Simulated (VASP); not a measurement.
Here is a VASP 6.6.1 calculation.

The input POSCAR:

```
CdS
1.0
    0.0000000000      2.9200000000      2.9200000000
    2.9200000000      0.0000000000      2.9200000000
    2.9200000000      2.9200000000      0.0000000000
Cd S
1 1
Direct
    0.0000000000      0.0000000000      0.0000000000
    0.2500000000      0.2500000000      0.2500000000
```

INCAR.step1

```
PREC = Accurate
ENCUT = 550
ISMEAR = 0
SIGMA = 0.02
LREAL = False
LASPH = True
NELM = 120
GGA = PE
ALGO = Normal
EDIFF = 1E-5
LWAVE = True
LCHARG = False
GGA_COMPAT = False
IBRION = 2
ISIF = 3
EDIFFG = -0.005
NELMIN = 4
NSW = 100
```

Contents of INCAR.step2:

```
PREC = Accurate
ENCUT = 550
EDIFF = 1E-7
ISMEAR = 0
SIGMA = 0.02
LREAL = False
LASPH = True
NELM = 120
ALGO = Normal
ISIF = 3
LWAVE = False
LCHARG = False
METAGGA = R2SCAN
LMIXTAU = True
LUSE_VDW = True
IVDW_NL = 2
BPARAM = 11.95
CPARAM = 0.0093
IBRION = 2
NSW = 100
EDIFFG = -0.002
ISTART = 1
GGA_COMPAT = False
NELMIN = 4
```

KPOINTS

```
Automatic mesh
0
Gamma
  8 8 8
```

Potentials or basis: VASP PAW PBE potentials, release 64 (Cd, S).

Run with:

```sh
$ cat potpaw_PBE.64/Cd/POTCAR potpaw_PBE.64/S/POTCAR > POTCAR
$ cp INCAR.step1 INCAR
$ mpirun -np 1 vasp_std > vasp.out
$ cp INCAR.step2 INCAR
$ mpirun -np 1 vasp_std > vasp.out
```

Problem. Estimate the space group after relaxing (to 0.1 Å).

Solution. F-43m (No. 216).

Problem. Estimate the relaxed cell.

Solution. a = 4.145 Å, b = 4.145 Å, c = 4.145 Å, α = 60.00°, β = 60.00°, γ = 60.00°.

Problem. Predict the relaxed volume.

Solution. 25.18 Å³/atom.

The path:
```
step  energy change (eV)  largest force (eV/Å)  pressure (GPa)  volume (Å³)
   1              0.0000                0.0000            0.74        49.79
   2             -0.0010                0.0000           -0.31        50.62
   3             -0.0013                0.0000            0.00        50.36
```

Caveat: the PAW data sets were made with another functional, which shifts forces and pressure a little.

Time and hardware: the VASP run behind this (2 atoms in its input) took 13 min of wall time on one MPI rank of Intel Xeon 8481C. The host was shared, so the time is rough.
